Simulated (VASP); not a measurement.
# FeSi2 (P4/mmm) in VASP: phonons with r2SCAN

Aim: the phonons of FeSi2 with r2SCAN.

All numbers are computed with VASP 6.6.1; they aren't measurements. Logs are shortened: lines on timing, memory, paths and dates and some standing lists are left out, and cuts for length are marked.

### Step 1. The cell of the first run

Symmetry: P4/mmm, No. 123, tetragonal system. The conventional cell has a = 2.682 Å, b = 2.682 Å, c = 5.105 Å, α = 90.00°, β = 90.00°, γ = 90.00°. Fe (site symmetry 4/mmm) has 8 Si at 2.35 Å and 4 Fe at 2.68 Å within 3.1 Å. Within 3.1 Å of Si (site symmetry 4mm) lie 6 Si at 2.34 to 2.77 Å and 4 Fe at 2.35 Å.

### Step 2. Phonons, r2SCAN

File INCAR:

```
SYSTEM = FeSi2
PREC     = Accurate       ! precision mode
ENCUT    = 520            ! plane-wave cutoff, eV
EDIFF    = 1E-8           ! SCF threshold, eV
ISMEAR   = -1             ! smearing method
SIGMA    = 0.15           ! smearing width, eV
LREAL    = .FALSE.        ! projectors in reciprocal space
LASPH    = .TRUE.         ! aspherical terms in the spheres
NELM     = 100            ! most SCF steps
ALGO     = Normal         ! electronic algorithm
ISIF     = 2              ! what is computed and relaxed
LWAVE    = .FALSE.        ! write WAVECAR
LCHARG   = .TRUE.         ! write CHGCAR
METAGGA  = R2SCAN         ! meta-GGA
LMIXTAU  = .TRUE.       
NBANDS   = 15             ! bands
IBRION   = 6              ! ionic algorithm
NFREE    = 2            
POTIM    = 0.015          ! step
NSW      = 1              ! ionic steps
```

File KPOINTS:

```
Automatic mesh
0
G
  16 16 8
  0 0 0
```

File POSCAR:

```
FeSi2
1.0
    2.6824761300      0.0000000000      0.0000000000
    0.0000000000      2.6824761300      0.0000000000
    0.0000000000      0.0000000000      5.1052190130
Fe Si
1 2
Direct
    0.0000000000      0.0000000000      0.0000000000
    0.5000000000      0.5000000000      0.2710319293
    0.5000000000      0.5000000000      0.7289680707
```

Potentials or basis: VASP PAW PBE potentials, release 64 (Fe, Si).

Started as:

```console
> cat potpaw_PBE.64/Fe/POTCAR potpaw_PBE.64/Si/POTCAR > POTCAR
> mpirun -np 1 vasp_std > vasp.out
```

OUTCAR:

```text
SYSTEM = FeSi2
   PREC = Accurate
   ENCUT = 520
   EDIFF = 1E-8
   ISMEAR = -1
   LREAL = .FALSE.
   LASPH = .TRUE.
   NELM = 100
   ISIF = 2
   METAGGA = R2SCAN
   IBRION = 6
   NFREE = 2
   POTIM = 0.015
   NSW = 1

 ion  position               nearest neighbor table
   1  0.000  0.000  0.000-   2 2.35   3 2.35   2 2.35   3 2.35   2 2.35   3 2.35   2 2.35   3 2.35

   2  0.500  0.500  0.271-   3 2.34   1 2.35   1 2.35   1 2.35   1 2.35   3 2.77
   3  0.500  0.500  0.729-   2 2.34   1 2.35   1 2.35   1 2.35   1 2.35   2 2.77

  LATTYP: Found a simple tetragonal cell.
 ALAT       =     2.6824761300
 C/A-ratio  =     1.9031740696

  Lattice vectors:

 A1 = (   2.6824761300,   0.0000000000,   0.0000000000)
 A2 = (   0.0000000000,   2.6824761300,   0.0000000000)
 A3 = (   0.0000000000,   0.0000000000,   5.1052190130)

Analysis of symmetry for initial positions (statically):
=====================================================================
 Subroutine PRICEL returns:
 Original cell was already a primitive cell.

 Routine SETGRP: Setting up the symmetry group for a
 simple tetragonal supercell.

 Subroutine GETGRP returns: Found 16 space group operations
 (whereof 16 operations were pure point group operations)
 out of a pool of 16 trial point group operations.

The static configuration has the point symmetry D_4h.

Analysis of symmetry for dynamics (positions and initial velocities):
=====================================================================
 Subroutine PRICEL returns:
 Original cell was already a primitive cell.

 Routine SETGRP: Setting up the symmetry group for a
 simple tetragonal supercell.

 Subroutine GETGRP returns: Found 16 space group operations
 (whereof 16 operations were pure point group operations)
 out of a pool of 16 trial point group operations.

The dynamic configuration has the point symmetry D_4h.

 Subroutine INISYM returns: Found 16 space group operations
 (whereof 16 operations are pure point group operations),
 and found     1 'primitive' translations

----------------------------------------------------------------------------------------

                                     Primitive cell

  volume of cell :      36.7355

  direct lattice vectors                    reciprocal lattice vectors
     2.682476130  0.000000000  0.000000000     0.372789897  0.000000000  0.000000000
     0.000000000  2.682476130  0.000000000     0.000000000  0.372789897  0.000000000
     0.000000000  0.000000000  5.105219013     0.000000000  0.000000000  0.195877982

  length of vectors
     2.682476130  2.682476130  5.105219013     0.372789897  0.372789897  0.195877982

  position of ions in fractional coordinates (direct lattice)
     0.000000000  0.000000000  0.000000000
     0.500000000  0.500000000  0.271031929
     0.500000000  0.500000000  0.728968071

  ion indices of the primitive-cell ions
   primitive index   ion index
                 1           1
                 2           2
                 3           3

----------------------------------------------------------------------------------------

 KPOINTS: Automatic mesh

Automatic generation of k-mesh.
 Grid dimensions read from file:
 generate k-points for:   16   16    8

 Generating k-lattice:

  Cartesian coordinates                     Fractional coordinates (reciprocal lattice)
     0.023299369  0.000000000  0.000000000     0.062500000  0.000000000  0.000000000
     0.000000000  0.023299369  0.000000000     0.000000000  0.062500000  0.000000000
     0.000000000  0.000000000  0.024484748     0.000000000  0.000000000  0.125000000

  Length of vectors
[... 69 lines left out ...]
   EFERMI =   0.00;   METHOD = LEGACY
   ISMEAR =    -1;   SIGMA  =   0.15  broadening in eV -4-tet -1-fermi 0-gaus
   EFERMI_NEDOS =   21; number of points for ismear=-14 and -15
   IALGO  =     38    algorithm
   IMIX   =      4    mixing-type and parameters
     AMIX     =   0.40;   BMIX     =  1.00
     AMIX_MAG =   1.60;   BMIX_MAG =  1.00
  volume/ion in A,a.u.               =      12.25        82.63
  Fermi-wavevector in a.u.,A,eV,Ry     =   1.240946  2.345047 20.952241  1.539946
  Thomas-Fermi vector in A             =   2.375365
   LORBIT       =      0    0 simple, 1 ext, 2 COOP (PROOUT), +10 PAW based schemes
   METAGGA = R2SCAN    functional components
   LHFCALC =     F    Hartree Fock is set to
   AEXX    =    0.0000 exact exchange contribution
   IVDW    =     0    specifies the selected vdW correction
   LEPSILON=     F    determine dielectric tensor
   LRPA    =     F    only Hartree local field effects (RPA)
 finite differences with symmetry
 non-spin polarized calculation
  energy-cutoff  :      520.00
  volume of cell :       36.74
 maximum number of plane-waves:      1008
 NGX is ok and might be reduce to    20
   NGX =  9   NGY =  9   NGZ = 19

--------------------------------------- Ionic step        1  -------------------------------------------

 number of electron      16.0000000 magnetization

 Free energy of the ion-electron system (eV)
  ---------------------------------------------------
  ext. energy  EPLUGINS =         0.00000000
  ---------------------------------------------------
  free energy    TOTEN  =       -32.59571337 eV

  energy without entropy =      -32.52435692  energy(sigma->0) =      -32.56003514

------------------------ aborting loop because EDIFF is reached ----------------------------------------

  FORCE on cell =-STRESS in cart. coord.  units (eV):
  Direction    XX          YY          ZZ          XY          YZ          ZX
  --------------------------------------------------------------------------------------
  -------------------------------------------------------------------------------------
  Total        0.0596249      0.0596249     -0.0078903      0.0000000      0.0000000      0.0000000
  in kB        2.6004713      2.6004713     -0.3441278      0.0000000      0.0000000      0.0000000
  external PRESSURE =       1.6189383 kB  Pullay stress =       0.0000000 kB
[... 283 lines left out ...]
--------------------------------------- Ionic step        9  -------------------------------------------

 number of electron      16.0000000 magnetization

 Free energy of the ion-electron system (eV)
  ---------------------------------------------------
  ext. energy  EPLUGINS =         0.00000000
  ---------------------------------------------------
  free energy    TOTEN  =       -32.59306143 eV

  energy without entropy =      -32.52077578  energy(sigma->0) =      -32.55691860

 E-fermi :  10.1085     XC(G=0): -12.8228

 val. band max:       10.0758396048   @ k =   0.3125   0.3125   0.1250
 cond. band min:      10.1265789193   @ k =   0.5000   0.2500   0.0000
 fundamental gap:      0.0507393145
 Fermi energy:        10.1085290124

 k-point     1 :       0.0000    0.0000    0.0000
  band No.  band energies     occupation
      1      -4.7085      2.00000
      2       0.3863      2.00000
      3       1.6177      2.00000
      4       6.4273      2.00000
      5       8.3834      1.99998
      6       8.4224      1.99997
      7       8.4224      1.99997
      8       9.1596      1.99643
      9      14.9144      0.00000
     10      14.9144      0.00000
     11      17.1180      0.00000
     12      17.6332      0.00000
     13      18.3934      0.00000
     14      18.6032      0.00000
[... 401 lines left out ...]
      2       1.9228      2.00000
      3       2.9926      2.00000
      4       5.1655      2.00000
      5       5.7969      2.00000
      6       7.1327      2.00000
      7       7.8131      2.00000
      8       9.1818      1.99586
      9      10.2989      0.43887
     10      11.6912      0.00005
     11      12.7213      0.00000
     12      15.6534      0.00000
     13      19.0195      0.00000
     14      19.5170      0.00000
     15      21.5730      0.00000

 [... further k-points ...]

------------------------ aborting loop because EDIFF is reached ----------------------------------------

  FORCE on cell =-STRESS in cart. coord.  units (eV):
  Direction    XX          YY          ZZ          XY          YZ          ZX
  --------------------------------------------------------------------------------------
  -------------------------------------------------------------------------------------
  Total        0.1778051      0.1778051     -0.0155879      0.0000000      0.0000000      0.0000000
  in kB        7.7547643      7.7547643     -0.6798468      0.0000000      0.0000000      0.0000000
  external PRESSURE =       4.9432272 kB  Pullay stress =       0.0000000 kB
[... 18 lines left out ...]
  FREE ENERGIE OF THE ION-ELECTRON SYSTEM (eV)
  ---------------------------------------------------
  free  energy   TOTEN  =       -32.5930614266 eV

  energy  without entropy=      -32.5207757820  energy(sigma->0) =      -32.55691860

 INTERNAL STRAIN TENSORS FROM DISPLACED ATOMS
 ============================================

 INTERNAL STRAIN TENSOR FOR ION    1 for displacements in x,y,z  (eV/Angst):
          X           Y           Z          XY          YZ          ZX
  --------------------------------------------------------------------------------
  x     0.00000     0.00000     0.00000     0.00000     0.00000     0.00000
  y     0.00000     0.00000     0.00000     0.00000     0.00000     0.00000
  z     0.00000     0.00000     0.00000     0.00000     0.00000     0.00000

 INTERNAL STRAIN TENSOR FOR ION    3 for displacements in x,y,z  (eV/Angst):
          X           Y           Z          XY          YZ          ZX
  --------------------------------------------------------------------------------
  x     0.00000     0.00000     0.00000     0.00000     0.00000     5.06705
  y     0.00000     0.00000     0.00000     0.00000     5.06708     0.00000
  z     7.67836     7.67836    -1.24812     0.00000     0.00000     0.00000

 Eigenvectors and eigenvalues of the dynamical matrix
 ----------------------------------------------------

   1 f  =   16.762994 THz   105.325000 2PiTHz  559.153307 cm-1    69.326143 meV
             X         Y         Z           dx          dy          dz
      0.000000  0.000000  0.000000    -0.000000   -0.000000   -0.000000
      1.341238  1.341238  1.383677    -0.000000    0.000000    0.707107
      1.341238  1.341238  3.721542     0.000000   -0.000000   -0.707107
[... 43 lines left out ...]
   9 f/i=    0.001032 THz     0.006483 2PiTHz    0.034415 cm-1     0.004267 meV
             X         Y         Z           dx          dy          dz
      0.000000  0.000000  0.000000    -0.000000    0.000000   -0.706021
      1.341238  1.341238  1.383677    -0.000000    0.000000   -0.500767
      1.341238  1.341238  3.721542    -0.000000    0.000000   -0.500767

 ELASTIC MODULI CONTR FROM IONIC RELAXATION (kBar)
 Direction    XX          YY          ZZ          XY          YZ          ZX
 --------------------------------------------------------------------------------
 XX        -159.2630   -159.2630     25.8882      0.0000      0.0000     -0.0000
 YY        -159.2630   -159.2630     25.8882      0.0000      0.0000     -0.0000
 ZZ          25.8882     25.8882     -4.2081      0.0000     -0.0000      0.0000
 XY           0.0000      0.0000      0.0000      0.0000      0.0000      0.0000
 YZ           0.0000      0.0000     -0.0000      0.0000   -373.9184      0.0000
 ZX          -0.0000     -0.0000      0.0000      0.0000      0.0000   -373.9147
 --------------------------------------------------------------------------------
```

Run time: 30 min. Hardware: 1 thread of Intel Xeon 6975P-C (Granite Rapids), shared host; peak memory 0.62 GiB.

What came out:

- Highest phonon frequency at Γ: 559 cm⁻¹

Phonon frequencies in cm⁻¹ (negative: imaginary):
| q point | frequencies |
| --- | --- |
| (0.000, 0.000, 0.000) | 0 0 0 241 241 298 298 372 559 |

Caveat: the PAW data sets were made with another functional, which shifts forces and pressure a little; the run has no spin polarisation.
